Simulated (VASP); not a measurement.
# Nb2Ag3 (P4/mmm) in VASP: single point with PBE

Aim: the single point of Nb2Ag3 with PBE.

Everything below comes from runs of VASP 6.6.1. Logs are shortened: lines on timing, memory, paths and dates and some standing lists are left out, and cuts for length are marked.

### 1 The cell of the first run

It takes space group P4/mmm (No. 123, tetragonal). Conventional cell: a = 5.396 Å, b = 5.396 Å, c = 4.673 Å, α = 90.00°, β = 90.00°, γ = 90.00°. Within 3.1 Å of Nb (site symmetry 4/mmm) lie 2 Nb at 2.34 Å. Within 3.1 Å of Nb (site symmetry 4/mmm) lie 2 Nb at 2.34 Å and 4 Ag at 2.70 Å. Ag (site symmetry mmm) has 6 Nb at 2.70 to 3.57 Å and 2 Ag at 2.70 Å within 3.6 Å. Ag (site symmetry 4/mmm) has 4 Ag at 2.70 Å within 3.6 Å.

The cell was generated, and may not be a known phase.

### 2 Single point, PBE, collinear spin

Contents of INCAR:

```
SYSTEM = Nb2Ag3
ALGO = Normal
EDIFF = 1E-6
ENCUT = 500
GGA = PE
GGA_COMPAT = .FALSE.
ISIF = 2
ISMEAR = 0
ISPIN = 2
LASPH = .TRUE.
LCHARG = .TRUE.
LELF = .TRUE.
LMAXMIX = 4
LORBIT = 11
LREAL = .FALSE.
LVHAR = .TRUE.
LWAVE = .FALSE.
MAGMOM = 1 1 0 0 0
NBANDS = 42
NELM = 200
PREC = Accurate
SIGMA = 0.1
```

Contents of KPOINTS:

```
k-points
0
G
  4 4 4
  0 0 0
```

Contents of POSCAR:

```
Nb2Ag3
1.0
    5.3961109543      0.0000000000      0.0000000000
    0.0000000000      5.3961109543      0.0000000000
    0.0000000000      0.0000000000      4.6734747913
Nb Ag
2 3
Direct
    0.5000000000      0.5000000000      0.5000000000
    0.5000000000      0.5000000000      0.0000000000
    0.5000000000      0.0000000000      0.0000000000
    0.0000000000      0.5000000000      0.0000000000
    0.0000000000      0.0000000000      0.0000000000
```

Potentials or basis: VASP PAW PBE potentials, release 64 (Nb_sv, Ag).

The run is started by

```console
$ cat potpaw_PBE.64/Nb_sv/POTCAR potpaw_PBE.64/Ag/POTCAR > POTCAR
$ mpirun -np 1 vasp_std > vasp.out
```

OUTCAR:

```text
SYSTEM = Nb2Ag3
   EDIFF = 1E-6
   ENCUT = 500
   GGA = PE
   ISIF = 2
   ISMEAR = 0
   ISPIN = 2
   LASPH = .TRUE.
   LORBIT = 11
   LREAL = .FALSE.
   NELM = 200
   PREC = Accurate

 ion  position               nearest neighbor table
   1  0.500  0.500  0.500-   2 2.34   2 2.34
   2  0.500  0.500  0.000-   1 2.34   1 2.34   4 2.70   3 2.70   3 2.70   4 2.70
   3  0.500  0.000  0.000-   2 2.70   5 2.70   2 2.70   5 2.70
   4  0.000  0.500  0.000-   2 2.70   5 2.70   5 2.70   2 2.70
   5  0.000  0.000  0.000-   3 2.70   4 2.70   4 2.70   3 2.70

  LATTYP: Found a simple tetragonal cell.
 ALAT       =     5.3961109543
 C/A-ratio  =     0.8660820415

  Lattice vectors:

 A1 = (   5.3961109543,   0.0000000000,   0.0000000000)
 A2 = (   0.0000000000,   5.3961109543,   0.0000000000)
 A3 = (   0.0000000000,   0.0000000000,   4.6734747913)

Analysis of symmetry for initial positions (statically):
=====================================================================
 Subroutine PRICEL returns:
 Original cell was already a primitive cell.

 Routine SETGRP: Setting up the symmetry group for a
 simple tetragonal supercell.

 Subroutine GETGRP returns: Found 16 space group operations
 (whereof 16 operations were pure point group operations)
 out of a pool of 16 trial point group operations.

The static configuration has the point symmetry D_4h.

Analysis of symmetry for dynamics (positions and initial velocities):
=====================================================================
 Subroutine PRICEL returns:
 Original cell was already a primitive cell.

 Routine SETGRP: Setting up the symmetry group for a
 simple tetragonal supercell.

 Subroutine GETGRP returns: Found 16 space group operations
 (whereof 16 operations were pure point group operations)
 out of a pool of 16 trial point group operations.

The dynamic configuration has the point symmetry D_4h.

Analysis of structural, dynamic, and magnetic symmetry:
=====================================================================
 Subroutine PRICEL returns:
 Original cell was already a primitive cell.

 Routine SETGRP: Setting up the symmetry group for a
 simple tetragonal supercell.

 Subroutine GETGRP returns: Found 16 space group operations
 (whereof 16 operations were pure point group operations)
 out of a pool of 16 trial point group operations.

The overall configuration has the point symmetry D_4h.

 Subroutine INISYM returns: Found 16 space group operations
 (whereof 16 operations are pure point group operations),
 and found     1 'primitive' translations

----------------------------------------------------------------------------------------

                                     Primitive cell

  volume of cell :     136.0823

  direct lattice vectors                    reciprocal lattice vectors
     5.396110954  0.000000000  0.000000000     0.185318651  0.000000000  0.000000000
     0.000000000  5.396110954  0.000000000     0.000000000  0.185318651  0.000000000
     0.000000000  0.000000000  4.673474791     0.000000000  0.000000000  0.213973552

  length of vectors
     5.396110954  5.396110954  4.673474791     0.185318651  0.185318651  0.213973552

  position of ions in fractional coordinates (direct lattice)
     0.500000000  0.500000000  0.500000000
     0.500000000  0.500000000  0.000000000
     0.500000000  0.000000000  0.000000000
     0.000000000  0.500000000  0.000000000
     0.000000000  0.000000000  0.000000000

  ion indices of the primitive-cell ions
   primitive index   ion index
                 1           1
                 2           2
                 3           3
                 4           4
                 5           5

----------------------------------------------------------------------------------------

 KPOINTS: k-points

Automatic generation of k-mesh.
 Grid dimensions read from file:
 generate k-points for:    4    4    4

 Generating k-lattice:

  Cartesian coordinates                     Fractional coordinates (reciprocal lattice)
     0.046329663  0.000000000  0.000000000     0.250000000  0.000000000  0.000000000
     0.000000000  0.046329663  0.000000000     0.000000000  0.250000000  0.000000000
     0.000000000  0.000000000  0.053493388     0.000000000  0.000000000  0.250000000

  Length of vectors
     0.046329663  0.046329663  0.053493388

  Shift w.r.t. Gamma in fractional coordinates (k-lattice)
     0.000000000  0.000000000  0.000000000

 Subroutine IBZKPT returns following result:
 ===========================================

 Found     18 irreducible k-points:

 Following reciprocal coordinates:
            Coordinates               Weight
  0.000000  0.000000  0.000000      1.000000
  0.250000  0.000000  0.000000      4.000000
  0.500000  0.000000  0.000000      2.000000
  0.250000  0.250000  0.000000      4.000000
  0.500000  0.250000  0.000000      4.000000
  0.500000  0.500000  0.000000      1.000000
[... 10 lines left out ...]
  0.500000  0.250000  0.500000      4.000000
  0.500000  0.500000  0.500000      1.000000
   k-points           NKPTS =     18   k-points in BZ     NKDIM =     18   number of bands    NBANDS=     42
   number of dos      NEDOS =    301   number of ions     NIONS =      5
   total plane-waves  NPLWV =  57600
   dimension x,y,z NGX =    40 NGY =   40 NGZ =   36
   dimension x,y,z NGXF=    80 NGYF=   80 NGZF=   72
   ions per type =               2   3
   NGX,Y,Z   is equivalent  to a cutoff of  12.32, 12.32, 12.81 a.u.
   NGXF,Y,Z  is equivalent  to a cutoff of  24.65, 24.65, 25.61 a.u.
 SYSTEM =  Nb2Ag3
   PREC   = accura    normal or accurate (medium, high low for compatibility)
   ISTART =      0    job   : 0-new  1-cont  2-samecut
   ICHARG =      2    charge: 1-file 2-atom 10-const
   ISPIN  =      2    spin polarized calculation?
   LNONCOLLINEAR =      F non collinear calculations
   LSORBIT =      F    spin-orbit coupling
   LASPH  =      T    aspherical Exc in radial PAW
   ENCUT  =  500.0 eV  36.75 Ry    6.06 a.u.   9.84  9.84  8.52*2*pi/ulx,y,z
   NELM   =    200;   NELMIN=  2; NELMDL= -5     # of ELM steps
   EDIFF  = 0.1E-05   stopping-criterion for ELM
   LREAL  =      F    real-space projection
   EDIFFG = 0.1E-04   stopping-criterion for IOM
   NSW    =      0    number of steps for IOM
   IBRION =     -1    ionic relax: 0-MD 1-quasi-New 2-CG
   NFREE  =      0    steps in history (QN), initial steepest desc. (CG)
   ISIF   =      2    stress and relaxation
   ISYM   =      2    0-nonsym 1-usesym 2-fastsym
   POTIM  = 0.5000    time-step for ionic-motion
   TEBEG  =    0.0;   TEEND  =   0.0 temperature during run
   PSTRESS=    0.0 pullay stress
   NELECT =      59.0000    total number of electrons
   NUPDOWN=      -1.0000    fix difference up-down
   EMIN   =  10.00;   EMAX   =-10.00  energy-range for DOS
   EFERMI =   0.00;   METHOD = LEGACY
   ISMEAR =     0;   SIGMA  =   0.10  broadening in eV -4-tet -1-fermi 0-gaus
   EFERMI_NEDOS =   21; number of points for ismear=-14 and -15
   IALGO  =     38    algorithm
   IMIX   =      4    mixing-type and parameters
     AMIX     =   0.40;   BMIX     =  1.00
     AMIX_MAG =   1.60;   BMIX_MAG =  1.00
  volume/ion in A,a.u.               =      27.22       183.67
  Fermi-wavevector in a.u.,A,eV,Ry     =   1.239058  2.341480 20.888543  1.535265
  Thomas-Fermi vector in A             =   2.373557
   LORBIT       =     11    0 simple, 1 ext, 2 COOP (PROOUT), +10 PAW based schemes
   GGA     = PE    functional components
   LHFCALC =     F    Hartree Fock is set to
   AEXX    =    0.0000 exact exchange contribution
   IVDW    =     0    specifies the selected vdW correction
   LEPSILON=     F    determine dielectric tensor
   LRPA    =     F    only Hartree local field effects (RPA)
 spin polarized calculation
 Gauss-broadening in eV      SIGMA  =   0.10
  energy-cutoff  :      500.00
  volume of cell :      136.08
 maximum number of plane-waves:      3484
 NGX is ok and might be reduce to    40

 number of electron      58.9999991 magnetization       0.0005651

 number of electron      58.9999991 magnetization      -0.0004962

 Free energy of the ion-electron system (eV)
  ---------------------------------------------------
  ext. energy  EPLUGINS =         0.00000000
  ---------------------------------------------------
  free energy    TOTEN  =       -22.13184444 eV

  energy without entropy =      -22.10960647  energy(sigma->0) =      -22.12072545

 E-fermi :   4.7033     XC(G=0):  -9.5711

 val. band max:        4.6778587542   @ k =   0.2500   0.2500   0.5000
 cond. band min:       4.7160930036   @ k =   0.2500   0.0000   0.5000
 fundamental gap:      0.0382342494
 Fermi energy:         4.7032533214

 spin component 1

 k-point     1 :       0.0000    0.0000    0.0000
  band No.  band energies     occupation
      1     -50.6941      1.00000
      2     -49.7172      1.00000
      3     -28.4317      1.00000
      4     -26.7580      1.00000
      5     -26.7580      1.00000
      6     -25.9007      1.00000
[... 781 lines left out ...]
     40       7.9994      0.00000
     41       8.5141      0.00000
 Fermi energy:         4.7032533214

 spin component 2

 k-point     1 :       0.0000    0.0000    0.0000
  band No.  band energies     occupation
      1     -50.6940      1.00000
      2     -49.7174      1.00000
      3     -28.4317      1.00000
      4     -26.7578      1.00000
      5     -26.7578      1.00000
      6     -25.9011      1.00000
[... 781 lines left out ...]
     40       7.9994      0.00000
     41       8.5143      0.00000
 [bands above 41 left out]

------------------------ aborting loop because EDIFF is reached ----------------------------------------

  FORCE on cell =-STRESS in cart. coord.  units (eV):
  Direction    XX          YY          ZZ          XY          YZ          ZX
  --------------------------------------------------------------------------------------
  -------------------------------------------------------------------------------------
  Total       -0.0786512     -0.0786512     -0.0615821      0.0000000      0.0000000     -0.0000000
  in kB       -0.9260068     -0.9260068     -0.7250425      0.0000000      0.0000000     -0.0000000
  external PRESSURE =      -0.8590187 kB  Pullay stress =       0.0000000 kB

 VOLUME and BASIS-vectors are now :
 -----------------------------------------------------------------------------
  energy-cutoff  :      500.00
  volume of cell :      136.08
      direct lattice vectors                 reciprocal lattice vectors
     5.396110954  0.000000000  0.000000000     0.185318651  0.000000000  0.000000000
     0.000000000  5.396110954  0.000000000     0.000000000  0.185318651  0.000000000
     0.000000000  0.000000000  4.673474791     0.000000000  0.000000000  0.213973552

 POSITION                                       TOTAL-FORCE (eV/Angst)
 -----------------------------------------------------------------------------------
      2.69806      2.69806      2.33674         0.000000      0.000000      0.000000
      2.69806      2.69806      0.00000         0.000000      0.000000      0.000000
      2.69806      0.00000      0.00000         0.000000      0.000000      0.000000
      0.00000      2.69806      0.00000         0.000000      0.000000      0.000000
      0.00000      0.00000      0.00000         0.000000      0.000000      0.000000
 -----------------------------------------------------------------------------------
    total drift:                                0.000000      0.000000     -0.000000

  FREE ENERGIE OF THE ION-ELECTRON SYSTEM (eV)
  ---------------------------------------------------
  free  energy   TOTEN  =       -22.1318444378 eV

  energy  without entropy=      -22.1096064713  energy(sigma->0) =      -22.12072545

 total charge

# of ion       s       p       d       tot
------------------------------------------
    1        2.149   5.917   2.801  10.867
    2        2.232   5.960   2.805  10.997
    3        0.506   0.262   9.112   9.881
    4        0.506   0.262   9.112   9.881
    5        0.393   0.188   9.217   9.798
--------------------------------------------------
tot          5.787  12.589  33.048  51.423

 magnetization (x)

# of ion       s       p       d       tot
------------------------------------------
    1        0.000   0.000   0.000   0.000
    2       -0.000  -0.000  -0.000  -0.000
    3       -0.000  -0.000  -0.000  -0.000
    4       -0.000  -0.000  -0.000  -0.000
    5        0.000  -0.000  -0.000  -0.000
--------------------------------------------------
tot         -0.000  -0.000  -0.000  -0.000
```

Run time: 5.6 min. Hardware: 1 thread of Oxide Virtual Turin-like, shared host; peak memory 0.32 GiB.

Results:

```yaml
Free_energy: -22.1318 eV
Pressure: -0.1 GPa
Net_moment: 0.00 μB per cell
Valence_electrons_inside_the_program's_atomic_spheres: Nb 10.87, 11.00; Ag 9.88, 9.80 (each value once)
```
